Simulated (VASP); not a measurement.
# NdZrS2 (P-6m2) in VASP: notebook, part 2 of 2

VASP 6.6.1.

**3. Single point, PBE**

INCAR reads:

```
PREC = Accurate
ENCUT = 500
EDIFF = 1E-6
ISMEAR = 0
SIGMA = 0.2
LREAL = F
LASPH = T
NELM = 200
ALGO = Normal
ISIF = 2
LWAVE = F
LCHARG = F
GGA = PE
NBANDS = 45
GGA_COMPAT = F
LMAXMIX = 6
```

KPOINTS reads:

```
Automatic mesh
0
Gamma
  4 4 2
```

POSCAR reads:

```
NdZrS2
1.0
    5.1502487955      0.0000000030      0.0000000000
   -2.5751244004      4.4602462913      0.0000000000
    0.0000000000      0.0000000000     13.1955707941
Nd Zr S
2 2 4
Direct
    0.6666666667      0.3333333333      0.0000000000
    0.3333333333      0.6666666667      0.0000000000
    0.0000000000      0.0000000000      0.0000000000
    0.6666666667      0.3333333333      0.5000000000
    0.0000000000      0.0000000000      0.1796435904
    0.0000000000      0.0000000000      0.8203564096
    0.0000000000      0.0000000000      0.4198561505
    0.0000000000      0.0000000000      0.5801438495
```

Potentials or basis: VASP PAW PBE potentials, release 64 (Nd_3, Zr_sv, S), 4f in core.

Launch:

```sh
$ cat potpaw_PBE.64/Nd_3/POTCAR potpaw_PBE.64/Zr_sv/POTCAR potpaw_PBE.64/S/POTCAR > POTCAR
$ mpirun -np 1 vasp_std > vasp.out
```

OUTCAR:

```text
PREC = Accurate
   ENCUT = 500
   EDIFF = 1E-6
   ISMEAR = 0
   LREAL = F
   LASPH = T
   NELM = 200
   ISIF = 2
   GGA = PE

 ion  position               nearest neighbor table
   1  0.667  0.333  0.000-   2 2.97   3 2.97   2 2.97   3 2.97   3 2.97   2 2.97
   2  0.333  0.667  0.000-   1 2.97   3 2.97   1 2.97   3 2.97   3 2.97   1 2.97
   3  0.000  0.000  0.000-   5 2.37   6 2.37   1 2.97   2 2.97   1 2.97   2 2.97   1 2.97   2 2.97

   4  0.667  0.333  0.500-   7 3.16   8 3.16   7 3.16   8 3.16   7 3.16   8 3.16
   5  0.000  0.000  0.180-   3 2.37
   6  0.000  0.000  0.820-   3 2.37
   7  0.000  0.000  0.420-   8 2.12   4 3.16   4 3.16   4 3.16
   8  0.000  0.000  0.580-   7 2.12   4 3.16   4 3.16   4 3.16

  LATTYP: Found a hexagonal cell.
 ALAT       =     5.1502487955
 C/A-ratio  =     2.5621229805

  Lattice vectors:

 A1 = (   5.1502487955,   0.0000000030,   0.0000000000)
 A2 = (  -2.5751244004,   4.4602462913,   0.0000000000)
 A3 = (   0.0000000000,   0.0000000000,  13.1955707941)

Analysis of symmetry for initial positions (statically):
=====================================================================
 Subroutine PRICEL returns:
 Original cell was already a primitive cell.

 Routine SETGRP: Setting up the symmetry group for a
 hexagonal supercell.

 Subroutine GETGRP returns: Found 12 space group operations
 (whereof 12 operations were pure point group operations)
 out of a pool of 24 trial point group operations.

The static configuration has the point symmetry D_3h.

Analysis of symmetry for dynamics (positions and initial velocities):
=====================================================================
 Subroutine PRICEL returns:
 Original cell was already a primitive cell.

 Routine SETGRP: Setting up the symmetry group for a
 hexagonal supercell.

 Subroutine GETGRP returns: Found 12 space group operations
 (whereof 12 operations were pure point group operations)
 out of a pool of 24 trial point group operations.

The dynamic configuration has the point symmetry D_3h.

 Subroutine INISYM returns: Found 12 space group operations
 (whereof 12 operations are pure point group operations),
 and found     1 'primitive' translations

----------------------------------------------------------------------------------------

                                     Primitive cell

  volume of cell :     303.1204

  direct lattice vectors                    reciprocal lattice vectors
     5.150248795  0.000000003  0.000000000     0.194165377  0.112101433  0.000000000
    -2.575124400  4.460246291  0.000000000    -0.000000000  0.224202866  0.000000000
     0.000000000  0.000000000 13.195570794     0.000000000  0.000000000  0.075783004

  length of vectors
     5.150248795  5.150248796 13.195570794     0.224202866  0.224202866  0.075783004

  position of ions in fractional coordinates (direct lattice)
     0.666666667  0.333333333  0.000000000
     0.333333333  0.666666667  0.000000000
     0.000000000  0.000000000  0.000000000
     0.666666667  0.333333333  0.500000000
     0.000000000  0.000000000  0.179643590
     0.000000000  0.000000000  0.820356410
     0.000000000  0.000000000  0.419856151
     0.000000000  0.000000000  0.580143849
[... 32 lines left out ...]

 Subroutine IBZKPT returns following result:
 ===========================================

 Found      8 irreducible k-points:

 Following reciprocal coordinates:
            Coordinates               Weight
  0.000000  0.000000  0.000000      1.000000
  0.250000  0.000000  0.000000      6.000000
  0.500000  0.000000  0.000000      3.000000
  0.250000  0.250000  0.000000      6.000000
  0.000000  0.000000  0.500000      1.000000
  0.250000  0.000000  0.500000      6.000000
  0.500000  0.000000  0.500000      3.000000
  0.250000  0.250000  0.500000      6.000000
   k-points           NKPTS =      8   k-points in BZ     NKDIM =      8   number of bands    NBANDS=     45
   number of dos      NEDOS =    301   number of ions     NIONS =      8
   total plane-waves  NPLWV = 153600
   dimension x,y,z NGX =    40 NGY =   40 NGZ =   96
   dimension x,y,z NGXF=    80 NGYF=   80 NGZF=  192
   ions per type =               2   2   4
   NGX,Y,Z   is equivalent  to a cutoff of  12.91, 12.91, 12.09 a.u.
   NGXF,Y,Z  is equivalent  to a cutoff of  25.82, 25.82, 24.19 a.u.
 SYSTEM =  unknown system
   PREC   = accura    normal or accurate (medium, high low for compatibility)
   ISTART =      0    job   : 0-new  1-cont  2-samecut
   ICHARG =      2    charge: 1-file 2-atom 10-const
   ISPIN  =      1    spin polarized calculation?
   LNONCOLLINEAR =      F non collinear calculations
   LSORBIT =      F    spin-orbit coupling
   LASPH  =      T    aspherical Exc in radial PAW
   ENCUT  =  500.0 eV  36.75 Ry    6.06 a.u.   9.39  9.39 24.06*2*pi/ulx,y,z
   NELM   =    200;   NELMIN=  2; NELMDL= -5     # of ELM steps
   EDIFF  = 0.1E-05   stopping-criterion for ELM
   LREAL  =      F    real-space projection
[... 7 lines left out ...]
   TEBEG  =    0.0;   TEEND  =   0.0 temperature during run
   PSTRESS=    0.0 pullay stress
   NELECT =      70.0000    total number of electrons
   NUPDOWN=      -1.0000    fix difference up-down
   EMIN   =  10.00;   EMAX   =-10.00  energy-range for DOS
   EFERMI =   0.00;   METHOD = LEGACY
   ISMEAR =     0;   SIGMA  =   0.20  broadening in eV -4-tet -1-fermi 0-gaus
   EFERMI_NEDOS =   21; number of points for ismear=-14 and -15
   IALGO  =     38    algorithm
   IMIX   =      4    mixing-type and parameters
     AMIX     =   0.40;   BMIX     =  1.00
     AMIX_MAG =   1.60;   BMIX_MAG =  1.00
  volume/ion in A,a.u.               =      37.89       255.69
  Fermi-wavevector in a.u.,A,eV,Ry     =   1.004390  1.898022 13.725551  1.008800
  Thomas-Fermi vector in A             =   2.137003
   LORBIT       =      0    0 simple, 1 ext, 2 COOP (PROOUT), +10 PAW based schemes
   GGA     = PE    functional components
   LHFCALC =     F    Hartree Fock is set to
   AEXX    =    0.0000 exact exchange contribution
   IVDW    =     0    specifies the selected vdW correction
   LEPSILON=     F    determine dielectric tensor
   LRPA    =     F    only Hartree local field effects (RPA)
 non-spin polarized calculation
 Gauss-broadening in eV      SIGMA  =   0.20
  energy-cutoff  :      500.00
  volume of cell :      303.12
 maximum number of plane-waves:      7720
 NGX is ok and might be reduce to    40
   NGX = 19   NGY = 19   NGZ = 49

 number of electron      70.0000001 magnetization

 Free energy of the ion-electron system (eV)
  ---------------------------------------------------
  ext. energy  EPLUGINS =         0.00000000
  ---------------------------------------------------
  free energy    TOTEN  =       -39.89177170 eV

  energy without entropy =      -39.61696239  energy(sigma->0) =      -39.75436704

 E-fermi :   2.3080     XC(G=0):  -7.4943

 val. band max:        2.2407674808   @ k =   0.2500   0.2500   0.5000
 cond. band min:       2.3405366017   @ k =   0.5000   0.0000   0.0000
 fundamental gap:      0.0997691209
 Fermi energy:         2.3079633239

 k-point     1 :       0.0000    0.0000    0.0000
  band No.  band energies     occupation
      1     -48.6277      2.00000
      2     -45.9921      2.00000
      3     -36.1415      2.00000
      4     -35.5454      2.00000
      5     -26.6186      2.00000
      6     -26.5530      2.00000
[... 373 lines left out ...]
     44       4.2621      0.00000
     45       4.5429      0.00000

------------------------ aborting loop because EDIFF is reached ----------------------------------------

  FORCE on cell =-STRESS in cart. coord.  units (eV):
  Direction    XX          YY          ZZ          XY          YZ          ZX
  --------------------------------------------------------------------------------------
  -------------------------------------------------------------------------------------
  Total        0.3187097      0.3187097      0.2359635     -0.0000000      0.0000000      0.0000000
  in kB        1.6845759      1.6845759      1.2472118     -0.0000000      0.0000000      0.0000000
  external PRESSURE =       1.5387879 kB  Pullay stress =       0.0000000 kB

 VOLUME and BASIS-vectors are now :
 -----------------------------------------------------------------------------
  energy-cutoff  :      500.00
  volume of cell :      303.12
      direct lattice vectors                 reciprocal lattice vectors
     5.150248795  0.000000003  0.000000000     0.194165377  0.112101433  0.000000000
    -2.575124400  4.460246291  0.000000000    -0.000000000  0.224202866  0.000000000
     0.000000000  0.000000000 13.195570794     0.000000000  0.000000000  0.075783004

 POSITION                                       TOTAL-FORCE (eV/Angst)
 -----------------------------------------------------------------------------------
      2.57512      1.48675      0.00000        -0.000000      0.000000      0.000000
     -0.00000      2.97350      0.00000         0.000000     -0.000000      0.000000
      0.00000      0.00000      0.00000        -0.000000     -0.000000      0.000000
      2.57512      1.48675      6.59779         0.000000     -0.000000      0.000000
      0.00000      0.00000      2.37050        -0.000000     -0.000000     -0.074662
      0.00000      0.00000     10.82507        -0.000000     -0.000000      0.074662
      0.00000      0.00000      5.54024        -0.000000     -0.000000      0.102147
      0.00000      0.00000      7.65533        -0.000000     -0.000000     -0.102147
 -----------------------------------------------------------------------------------
    total drift:                               -0.000000      0.000000      0.000000

  FREE ENERGIE OF THE ION-ELECTRON SYSTEM (eV)
  ---------------------------------------------------
  free  energy   TOTEN  =       -39.8917716986 eV

  energy  without entropy=      -39.6169623907  energy(sigma->0) =      -39.75436704
```

It took 2.2 min on 1 thread of AMD EPYC 9R45 (Zen 5), shared host; peak memory 0.41 GiB.

What came out:

```yaml
Free_energy: -39.8918 eV
Pressure: 0.2 GPa
Largest_force: 0.102 eV/Å
Band_gap_on_the_k_mesh: zero (bands 35 and 36 overlap by 0.20 eV)
```

Forces in eV/Å, atoms in the order of the input:
```
Nd   0.000  0.000  0.000
Nd   0.000  0.000  0.000
Zr   0.000  0.000  0.000
Zr   0.000  0.000  0.000
S    0.000  0.000 -0.075
S    0.000  0.000  0.075
S    0.000  0.000  0.102
S    0.000  0.000 -0.102
```

Caveat: spin-orbit coupling is left out, which moves the levels of the heavy elements; this functional lacks dispersion, which binds layers or chains, so the pressure and a relaxed spacing across them are unreliable; the 4f electrons are frozen in the core, so they carry no moment and show no levels; the run has no spin polarisation. With open d or f shells a metallic result of PBE can be an artefact of self-interaction; +U or a hybrid may open a gap.

The gap in the log of VASP goes by the Fermi energy; the results here count the filled bands.